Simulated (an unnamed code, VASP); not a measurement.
**Ta3N in VASP and in the unnamed code**

```
CELL_PARAMETERS angstrom
3.00050 0.00000 0.00000
-1.50025 2.59851 0.00000
0.00000 0.00000 7.44993
ATOMIC_POSITIONS crystal
Ta 0.00000 0.00000 0.45973
Ta 0.33333 0.66667 0.19208
Ta 0.66667 0.33333 0.84690
N 0.00000 0.00000 0.01665
```

Change from the starting cell: mode 9 (184.6 1/cm) frozen in, largest displacement -0.300 Å.

Alike in both runs: task single point; functional PBEsol; k mesh 18 × 18 × 8; occupations gaussian, width 0.15 eV; no spin polarisation.

|  | VASP | unnamed code |
| --- | --- | --- |
| version | VASP 6.6.1 | unnamed code |
| potentials or method | VASP PAW PBE potentials, release 64 (Ta_pv, N) | scalar-relativistic, plane waves, PAW |
| plane-wave cutoff (eV) | 520 | 420 |
| valence electrons in the cell | 38 | 44 |

The unnamed code gave:

| Property | Result |
| --- | --- |
| gap on the k mesh at the Fermi level (eV) | none |
| pressure (GPa) | 11.6 |
| traceless stress, the component that is largest in VASP (GPa) | 0.45 |
| rms of the force components (eV/Å) | 2.038 |

Q: Which values does VASP return?

A: gap on the k mesh at the Fermi level (eV): none; pressure (GPa): 12.2; traceless stress, the component that is largest in VASP (GPa): 0.49; rms of the force components (eV/Å): 2.039.

VASP's potentials were made for PBE, not for PBEsol. Atom by atom the forces differ by 0.022 eV/Å (rms over components). A gap of «none» marks a metal or a gap that the smearing closes. VASP's potentials hold 38 valence electrons a cell and the unnamed code's 44, so a difference there can come from the potentials and not from the codes.

Neither program's run includes spin-orbit coupling.

Run times:

|  | VASP | unnamed code |
| --- | --- | --- |
| wall time | not given | 15 s |
| run on | 1 core | 2 threads |
| processor | AMD EPYC 7R43 (Zen 3) | Intel Xeon at 2.7 GHz |
| launch command | `mpirun -np 1 vasp_std > vasp.out` | `dft run input.yaml --threads 2 --pin off --max-ram 5120MiB --backend cpu --events-out ev --progress --plain --runs-dir out` |

Each time is that of a single run on a host shared with other jobs, which can slow it. A time includes anything else that the run computed. The unnamed code was a development build.
